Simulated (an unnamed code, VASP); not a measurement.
**Two plane-wave programs on Rh**

Contents of POSCAR:

```
Rh
1.0
    0.0000000000      1.9300732500      1.9015500000
    1.9300732500      0.0000000000      1.9015500000
    1.9300732500      1.9300732500      0.0000000000
Rh
1
Direct
    0.0000000000      0.0000000000      0.0000000000
```

Contents of INCAR.step1:

```
PREC     = Accurate       # precision mode
ENCUT    = 520            # plane-wave cutoff, eV
ISMEAR   = 0              # smearing method
SIGMA    = 0.15           # smearing width, eV
LREAL    = F              # projectors in reciprocal space
LASPH    = T              # aspherical terms in the spheres
NELM     = 60             # most SCF steps
NBANDS   = 14             # bands
GGA      = PE             # functional
ALGO     = Normal         # electronic algorithm
EDIFF    = 1E-4           # SCF threshold, eV
LWAVE    = T              # write WAVECAR
LCHARG   = F              # write CHGCAR
```

File INCAR.step2:

```
PREC     = Accurate       # precision mode
ENCUT    = 520            # plane-wave cutoff, eV
EDIFF    = 1E-6           # SCF threshold, eV
ISMEAR   = 0              # smearing method
SIGMA    = 0.15           # smearing width, eV
LREAL    = F              # projectors in reciprocal space
LASPH    = T              # aspherical terms in the spheres
NELM     = 60             # most SCF steps
ALGO     = Normal         # electronic algorithm
ISIF     = 2              # what is computed and relaxed
LWAVE    = F              # write WAVECAR
LCHARG   = T              # write CHGCAR
METAGGA  = R2SCAN         # meta-GGA
LMIXTAU  = T            
LELF     = T              # ELF
LVHAR    = T            
NBANDS   = 14             # bands
ISTART   = 1
```

File KPOINTS:

```
Automatic mesh
0
Gamma
  22 22 22
```

Input for the unnamed code:

```yaml
crystal:
  lattice:
    - [0.0, 1.93007325, 1.90155]
    - [1.93007325, 0.0, 1.90155]
    - [1.93007325, 1.93007325, 0.0]
  atoms:
    - { symbol: Rh, position: [0.0, 0.0, 0.0] }
basis:
  ecutwfc: 500
kpoints:
  mp_grid: { grid: [22, 22, 22] }
hamiltonian:
  xc: r2scan
scf:
  occupations: { method: gaussian, width: 0.15 }
output:
  forces: true
  stress: true
  eigenvalues: true
```

Change from the starting cell: strain +0.015 along x and y, +0.000 along z, atoms carried along.

Alike in both runs: task single point; functional r2SCAN; k mesh 22 × 22 × 22; occupations gaussian, width 0.15 eV; no spin polarisation.

|  | VASP | unnamed code |
| --- | --- | --- |
| version | VASP 6.6.1 | unnamed code |
| potentials or method | VASP PAW PBE potentials, release 64 (Rh_pv) | scalar-relativistic, plane waves, PAW |
| plane-wave cutoff (eV) | 520 | 500 |
| valence electrons in the cell | 15 | 17 |

The unnamed code gave:

```
gap on the k mesh at the Fermi level (eV)                     : none
pressure (GPa)                                                : -8.3
traceless stress, the component that is largest in VASP (GPa) : 2.19
```

Task: Estimate VASP's values.

Result: gap on the k mesh at the Fermi level (eV): none; pressure (GPa): -7.3; traceless stress, the component that is largest in VASP (GPa): 2.20.

VASP's potentials were made for PBE, not for r2SCAN. A gap of «none» marks a metal or a gap that the smearing closes. VASP's potentials hold 15 valence electrons a cell and the unnamed code's 17, so a difference there can come from the potentials and not from the codes.

How long it took:

- unnamed code: 13 s of wall time on 1 thread of an Intel Xeon at 2.7 GHz, started by `dft run input.yaml --threads 1 --pin off --max-ram 2560MiB --backend cpu --events-out ev --progress --plain --runs-dir out`.

Each run was timed once on a host shared with other jobs, which can slow it. A run may also have computed things that aren't shown. The unnamed code was a development build.
